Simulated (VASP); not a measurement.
The system is ZnCd3O4.

```
Zn Cd O
1.0
     5.01202   -0.02828    0.02017
    -0.02828    5.08894    0.07588
     0.02017    0.07588    4.99978
Zn Cd O
1 3 4
Direct
  0.99143 0.98570 0.00160
  0.04885 0.47407 0.50795
  0.51248 0.02060 0.52570
  0.52942 0.50469 0.97507
  0.73791 0.76516 0.23654
  0.75742 0.24306 0.73899
  0.20498 0.76183 0.78679
  0.21751 0.24489 0.22737
```

| Property | Result |
| --- | --- |
| Program | VASP 6.6.1 |
| Task | relaxation of cell and atoms |
| Functional | PBE |
| Potentials or basis | VASP PAW PBE potentials, release 64 (Zn, Cd, O) |
| Cutoff | 600 eV |
| k mesh | 4 × 4 × 4 |
| Occupations | gaussian, width 0.2 eV |
| Spin | no spin polarisation |

At the start: pressure 1.2 GPa; volume 15.94 Å³/atom.

Question: How do energy, volume and symmetry change on relaxing?

Answer: Over 18 steps the energy falls by 103.0 meV/atom and the volume is 15.78 Å³/atom (-1.0 %); space group P1 (No. 1, to 0.1 Å) before, P-43m (No. 215, to 0.1 Å).

The path:
```tsv
step	energy change (eV)	largest force (eV/Å)	pressure (GPa)	volume (Å³)
1	0.0000	2.9761	1.16	127.49
2	-0.5363	0.8797	-3.07	129.55
3	-0.5370	0.8869	-3.00	129.45
4	-0.6802	0.6108	0.77	124.28
5	-0.6835	0.5649	1.54	123.40
6	-0.7444	0.3524	0.62	124.57
7	-0.7556	0.3853	0.14	125.33
8	-0.7787	0.2655	-0.21	125.91
9	-0.7916	0.2073	-0.73	126.79
10	-0.8073	0.1805	-0.08	126.03
11	-0.8118	0.1624	0.52	125.34
12	-0.8178	0.1026	0.01	126.01
13	-0.8185	0.1057	-0.26	126.34
14	-0.8214	0.0611	-0.12	126.13
15	-0.8219	0.0719	-0.01	126.02
16	-0.8232	0.0400	0.06	125.92
17	-0.8237	0.0437	0.17	125.79
18	-0.8240	0.0217	-0.15	126.22
```

Final structure:
```xyz
8
Lattice="5.0119 0.0005 -0.0012 -0.0003 5.0208 -0.0023 -0.0001 -0.0020 5.0161" Properties=species:S:1:pos:R:3 pbc="T T T"
Zn   -0.0001    5.0185    5.0123
Cd    5.0100    2.5084    2.5046
Cd    2.5022    0.0005    2.5097
Cd    2.5097    2.5095    5.0136
O     3.8499    3.8583    1.1642
O     3.8491    1.1622    3.8487
O     1.1615    3.8511    3.8515
O     1.1637    1.1666    1.1616
```

The PBE cell relaxation behind this (8 atoms in its input) took 26 min (wall time) on one MPI rank of Intel Xeon 6975P-C (Granite Rapids). Launch command: `mpirun -np 1 vasp_std > vasp.out`. The host was shared with other jobs, which can slow a run.
